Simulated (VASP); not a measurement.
# F2 in VASP: relaxation of the atoms with LDA

Aim: the relaxation of the atoms of F2 with LDA.

Program: VASP 6.6.1. These are calculated values, not measurements. Logs are shortened: lines on timing, memory, paths and dates and some standing lists are left out, and cuts for length are marked.

### Step 1. The cell of the first run

The cell holds a molecule in a box, 2 atoms: a = 12.000 Å, b = 12.200 Å, c = 12.400 Å, α = 90.00°, β = 90.00°, γ = 90.00°.

### Step 2. Relaxation of the atoms, LDA

The input, INCAR:

```
SYSTEM = F
PREC = Accurate
ENCUT = 520
EDIFF = 1E-7
ISMEAR = 0
SIGMA = 0.01
LREAL = .False.
LASPH = .True.
NELM = 120
ALGO = Normal
ISIF = 2
LWAVE = .False.
LCHARG = .False.
IBRION = 2
NSW = 60
EDIFFG = -0.01
GGA_COMPAT = .False.
NELMIN = 4
NELMDL = -8
```

The input, KPOINTS:

```
regular mesh
0
Gamma
  1 1 1
  0 0 0
```

The input, POSCAR:

```
F
1.0
   12.0000000000      0.0000000000      0.0000000000
    0.0000000000     12.2000000000      0.0000000000
    0.0000000000      0.0000000000     12.4000000000
F
2
Direct
    0.5000000000      0.5000000000      0.4430645161
    0.5000000000      0.5000000000      0.5569354839
```

Potentials or basis: VASP PAW LDA potentials, release 64 (F).

On the command line:

```console
cat potpaw_LDA.64/F/POTCAR > POTCAR
mpirun -np 1 vasp_gam > vasp.out
```

OUTCAR:

```text
SYSTEM = F
   PREC = Accurate
   ENCUT = 520
   EDIFF = 1E-7
   ISMEAR = 0
   LREAL = .False.
   LASPH = .True.
   NELM = 120
   ISIF = 2
   IBRION = 2
   NSW = 60
   EDIFFG = -0.01
   NELMIN = 4
   NELMDL = -8

 ion  position               nearest neighbor table
   1  0.500  0.500  0.443-   2 1.41
   2  0.500  0.500  0.557-   1 1.41

  LATTYP: Found a simple orthorhombic cell.
 ALAT       =    12.0000000000
 B/A-ratio  =     1.0166666667
 C/A-ratio  =     1.0333333333

  Lattice vectors:

 A1 = (  12.0000000000,   0.0000000000,   0.0000000000)
 A2 = (   0.0000000000,  12.2000000000,   0.0000000000)
 A3 = (   0.0000000000,   0.0000000000,  12.4000000000)

Analysis of symmetry for initial positions (statically):
=====================================================================
 Subroutine PRICEL returns:
 Original cell was already a primitive cell.

 Routine SETGRP: Setting up the symmetry group for a
 simple orthorhombic supercell.

 Subroutine GETGRP returns: Found  8 space group operations
 (whereof  8 operations were pure point group operations)
 out of a pool of  8 trial point group operations.

The static configuration has the point symmetry D_2h.

Analysis of symmetry for dynamics (positions and initial velocities):
=====================================================================
 Subroutine PRICEL returns:
 Original cell was already a primitive cell.

 Routine SETGRP: Setting up the symmetry group for a
 simple orthorhombic supercell.

 Subroutine GETGRP returns: Found  8 space group operations
 (whereof  8 operations were pure point group operations)
 out of a pool of  8 trial point group operations.

The dynamic configuration has the point symmetry D_2h.

 Subroutine INISYM returns: Found  8 space group operations
 (whereof  8 operations are pure point group operations),
 and found     1 'primitive' translations

----------------------------------------------------------------------------------------

                                     Primitive cell

  volume of cell :    1815.3600

  direct lattice vectors                    reciprocal lattice vectors
    12.000000000  0.000000000  0.000000000     0.083333333  0.000000000  0.000000000
     0.000000000 12.200000000  0.000000000     0.000000000  0.081967213  0.000000000
     0.000000000  0.000000000 12.400000000     0.000000000  0.000000000  0.080645161

  length of vectors
    12.000000000 12.200000000 12.400000000     0.083333333  0.081967213  0.080645161

  position of ions in fractional coordinates (direct lattice)
     0.500000000  0.500000000  0.443064516
     0.500000000  0.500000000  0.556935484

  ion indices of the primitive-cell ions
   primitive index   ion index
                 1           1
                 2           2

----------------------------------------------------------------------------------------

 KPOINTS: regular mesh

Automatic generation of k-mesh.
 Grid dimensions read from file:
 generate k-points for:    1    1    1

 Generating k-lattice:

  Cartesian coordinates                     Fractional coordinates (reciprocal lattice)
     0.083333333  0.000000000  0.000000000     1.000000000  0.000000000  0.000000000
     0.000000000  0.081967213  0.000000000     0.000000000  1.000000000  0.000000000
     0.000000000  0.000000000  0.080645161     0.000000000  0.000000000  1.000000000

  Length of vectors
     0.083333333  0.081967213  0.080645161

  Shift w.r.t. Gamma in fractional coordinates (k-lattice)
     0.000000000  0.000000000  0.000000000

 Subroutine IBZKPT returns following result:
 ===========================================

 Found      1 irreducible k-points:

 Following reciprocal coordinates:
            Coordinates               Weight
  0.000000  0.000000  0.000000      1.000000
   k-points           NKPTS =      1   k-points in BZ     NKDIM =      1   number of bands    NBANDS=     11
   number of dos      NEDOS =    301   number of ions     NIONS =      2
   total plane-waves  NPLWV = 829440
   dimension x,y,z NGX =    90 NGY =   96 NGZ =   96
   dimension x,y,z NGXF=   180 NGYF=  192 NGZF=  192
   ions per type =               2
   NGX,Y,Z   is equivalent  to a cutoff of  12.47, 13.08, 12.87 a.u.
   NGXF,Y,Z  is equivalent  to a cutoff of  24.94, 26.16, 25.74 a.u.
 SYSTEM =  F
   PREC   = accura    normal or accurate (medium, high low for compatibility)
   ISTART =      0    job   : 0-new  1-cont  2-samecut
   ICHARG =      2    charge: 1-file 2-atom 10-const
   ISPIN  =      1    spin polarized calculation?
   LNONCOLLINEAR =      F non collinear calculations
   LSORBIT =      F    spin-orbit coupling
   LASPH  =      T    aspherical Exc in radial PAW
   ENCUT  =  520.0 eV  38.22 Ry    6.18 a.u.  22.31 22.68 23.06*2*pi/ulx,y,z
   NELM   =    120;   NELMIN=  4; NELMDL= -8     # of ELM steps
   EDIFF  = 0.1E-06   stopping-criterion for ELM
   LREAL  =      F    real-space projection
   EDIFFG = -.1E-01   stopping-criterion for IOM
   NSW    =     60    number of steps for IOM
   IBRION =      2    ionic relax: 0-MD 1-quasi-New 2-CG
   NFREE  =      1    steps in history (QN), initial steepest desc. (CG)
   ISIF   =      2    stress and relaxation
   ISYM   =      2    0-nonsym 1-usesym 2-fastsym
   POTIM  = 0.5000    time-step for ionic-motion
   TEBEG  =    0.0;   TEEND  =   0.0 temperature during run
   PSTRESS=    0.0 pullay stress
   NELECT =      14.0000    total number of electrons
   NUPDOWN=      -1.0000    fix difference up-down
   EMIN   =  10.00;   EMAX   =-10.00  energy-range for DOS
   EFERMI =   0.00;   METHOD = LEGACY
   ISMEAR =     0;   SIGMA  =   0.01  broadening in eV -4-tet -1-fermi 0-gaus
   EFERMI_NEDOS =   21; number of points for ismear=-14 and -15
   IALGO  =     38    algorithm
   IMIX   =      4    mixing-type and parameters
     AMIX     =   0.40;   BMIX     =  1.00
     AMIX_MAG =   1.60;   BMIX_MAG =  1.00
  volume/ion in A,a.u.               =     907.68      6125.33
  Fermi-wavevector in a.u.,A,eV,Ry     =   0.323442  0.611217  1.423371  0.104615
  Thomas-Fermi vector in A             =   1.212697
   LORBIT       =      0    0 simple, 1 ext, 2 COOP (PROOUT), +10 PAW based schemes
   GGA     = CA    functional components
   LHFCALC =     F    Hartree Fock is set to
   AEXX    =    0.0000 exact exchange contribution
   IVDW    =     0    specifies the selected vdW correction
   LEPSILON=     F    determine dielectric tensor
   LRPA    =     F    only Hartree local field effects (RPA)
 conjugate gradient relaxation of ions
 non-spin polarized calculation
 Gauss-broadening in eV      SIGMA  =   0.01
  energy-cutoff  :      520.00
  volume of cell :     1815.36
 maximum number of plane-waves:     24454
 NGX is ok and might be reduce to    90

--------------------------------------- Ionic step        1  -------------------------------------------

 number of electron      13.9999996 magnetization

 Free energy of the ion-electron system (eV)
  ---------------------------------------------------
  ext. energy  EPLUGINS =         0.00000000
  ---------------------------------------------------
  free energy    TOTEN  =        -4.10040675 eV

  energy without entropy =       -4.10040675  energy(sigma->0) =       -4.10040675

------------------------ aborting loop because EDIFF is reached ----------------------------------------

  FORCE on cell =-STRESS in cart. coord.  units (eV):
  Direction    XX          YY          ZZ          XY          YZ          ZX
  --------------------------------------------------------------------------------------
  -------------------------------------------------------------------------------------
  Total       -0.1076373     -0.1059586     -0.7993317      0.0000000      0.0000000      0.0000000
  in kB       -0.0949972     -0.0935156     -0.7054640      0.0000000      0.0000000      0.0000000
  external PRESSURE =      -0.2979922 kB  Pullay stress =       0.0000000 kB

 VOLUME and BASIS-vectors are now :
 -----------------------------------------------------------------------------
  energy-cutoff  :      520.00
  volume of cell :     1815.36
      direct lattice vectors                 reciprocal lattice vectors
    12.000000000  0.000000000  0.000000000     0.083333333  0.000000000  0.000000000
     0.000000000 12.200000000  0.000000000     0.000000000  0.081967213  0.000000000
     0.000000000  0.000000000 12.400000000     0.000000000  0.000000000  0.080645161

 POSITION                                       TOTAL-FORCE (eV/Angst)
 -----------------------------------------------------------------------------------
      6.00000      6.10000      5.49400         0.000000      0.000000      0.500280
      6.00000      6.10000      6.90600         0.000000      0.000000     -0.500280
 -----------------------------------------------------------------------------------
    total drift:                                0.000000      0.000000      0.000000

  FREE ENERGIE OF THE ION-ELECTRON SYSTEM (eV)
  ---------------------------------------------------
  free  energy   TOTEN  =        -4.1004067451 eV

  energy  without entropy=       -4.1004067451  energy(sigma->0) =       -4.10040675

--------------------------------------- Ionic step        2  -------------------------------------------

 number of electron      13.9999991 magnetization

------------------------ aborting loop because EDIFF is reached ----------------------------------------

  FORCE on cell =-STRESS in cart. coord.  units (eV):
  Direction    XX          YY          ZZ          XY          YZ          ZX
  --------------------------------------------------------------------------------------
  -------------------------------------------------------------------------------------
  Total       -0.1104661     -0.1079498      1.9972076      0.0000000      0.0000000      0.0000000
  in kB       -0.0974937     -0.0952730      1.7626701      0.0000000      0.0000000      0.0000000
  external PRESSURE =       0.5233011 kB  Pullay stress =       0.0000000 kB

 VOLUME and BASIS-vectors are now :
 -----------------------------------------------------------------------------
  energy-cutoff  :      520.00
  volume of cell :     1815.36
      direct lattice vectors                 reciprocal lattice vectors
    12.000000000  0.000000000  0.000000000     0.083333333  0.000000000  0.000000000
     0.000000000 12.200000000  0.000000000     0.000000000  0.081967213  0.000000000
     0.000000000  0.000000000 12.400000000     0.000000000  0.000000000  0.080645161

 POSITION                                       TOTAL-FORCE (eV/Angst)
 -----------------------------------------------------------------------------------
      6.00000      6.10000      5.51813         0.000000      0.000000     -1.534459
      6.00000      6.10000      6.88187         0.000000      0.000000      1.534459
 -----------------------------------------------------------------------------------
    total drift:                                0.000000     -0.000000      0.000000

  FREE ENERGIE OF THE ION-ELECTRON SYSTEM (eV)
  ---------------------------------------------------
  free  energy   TOTEN  =        -4.0778566997 eV

  energy  without entropy=       -4.0778566997  energy(sigma->0) =       -4.07785670

--------------------------------------- Ionic step        3  -------------------------------------------

 number of electron      13.9999995 magnetization

 Free energy of the ion-electron system (eV)
  ---------------------------------------------------
  ext. energy  EPLUGINS =         0.00000000
  ---------------------------------------------------
  free energy    TOTEN  =        -4.10376733 eV

  energy without entropy =       -4.10376733  energy(sigma->0) =       -4.10376733

 E-fermi :  -9.4270     XC(G=0):  -0.2888

 val. band max:       -9.5046234662   @ k =   0.0000   0.0000   0.0000
 cond. band min:      -5.9959271849   @ k =   0.0000   0.0000   0.0000
 fundamental gap:      3.5086962813
 Fermi energy:        -9.4269589140

 k-point     1 :       0.0000    0.0000    0.0000
  band No.  band energies     occupation
      1     -34.1092      2.00000
      2     -27.3093      2.00000
      3     -15.7220      2.00000
      4     -13.0765      2.00000
      5     -13.0764      2.00000
      6      -9.5047      2.00000
      7      -9.5046      2.00000
      8      -5.9959      0.00000
      9      -0.1897      0.00000
     10       0.6626      0.00000
     11       0.8391      0.00000

------------------------ aborting loop because EDIFF is reached ----------------------------------------

  FORCE on cell =-STRESS in cart. coord.  units (eV):
  Direction    XX          YY          ZZ          XY          YZ          ZX
  --------------------------------------------------------------------------------------
  -------------------------------------------------------------------------------------
  Total       -0.1082026     -0.1064021     -0.0917847      0.0000000      0.0000000      0.0000000
  in kB       -0.0954961     -0.0939070     -0.0810062      0.0000000      0.0000000      0.0000000
  external PRESSURE =      -0.0901364 kB  Pullay stress =       0.0000000 kB

 VOLUME and BASIS-vectors are now :
 -----------------------------------------------------------------------------
  energy-cutoff  :      520.00
  volume of cell :     1815.36
      direct lattice vectors                 reciprocal lattice vectors
    12.000000000  0.000000000  0.000000000     0.083333333  0.000000000  0.000000000
     0.000000000 12.200000000  0.000000000     0.000000000  0.081967213  0.000000000
     0.000000000  0.000000000 12.400000000     0.000000000  0.000000000  0.080645161

 POSITION                                       TOTAL-FORCE (eV/Angst)
 -----------------------------------------------------------------------------------
      6.00000      6.10000      5.50064         0.000000      0.000000     -0.001250
      6.00000      6.10000      6.89936         0.000000      0.000000      0.001250
 -----------------------------------------------------------------------------------
    total drift:                                0.000000     -0.000000      0.000000

  FREE ENERGIE OF THE ION-ELECTRON SYSTEM (eV)
  ---------------------------------------------------
  free  energy   TOTEN  =        -4.1037673334 eV

  energy  without entropy=       -4.1037673334  energy(sigma->0) =       -4.10376733

 reached required accuracy - stopping structural energy minimisation
```

Run time: 4.8 min. Hardware: 1 thread of Intel Xeon (Emerald Rapids), shared host; peak memory 0.81 GiB.

Results:

* Free energy: -4.1038 eV
* Energy gained by relaxing: 1.7 meV/atom
* Ionic steps: 3
* Gap between the frontier levels: 3.51 eV

The path:
| step | energy change (eV) | largest force (eV/Å) | pressure (GPa) |
| --- | --- | --- | --- |
| 1 | 0.0000 | 0.5003 | -0.03 |
| 2 | 0.0226 | 1.5345 | 0.05 |
| 3 | -0.0034 | 0.0013 | -0.01 |

Final structure:
```
F
1.0
    12.00000    0.00000    0.00000
     0.00000   12.20000    0.00000
     0.00000    0.00000   12.40000
F
2
Direct
  0.50000 0.50000 0.44360
  0.50000 0.50000 0.55640
```

Levels at points of the mesh, in eV from the valence-band top:
```tsv
k point	band 3	band 4	band 5	band 6	band 7	band 8	band 9	band 10	band 11
(0.00, 0.00, 0.00)	-6.22	-3.57	-3.57	0.00	0.00	3.51	9.31	10.17	10.34
```
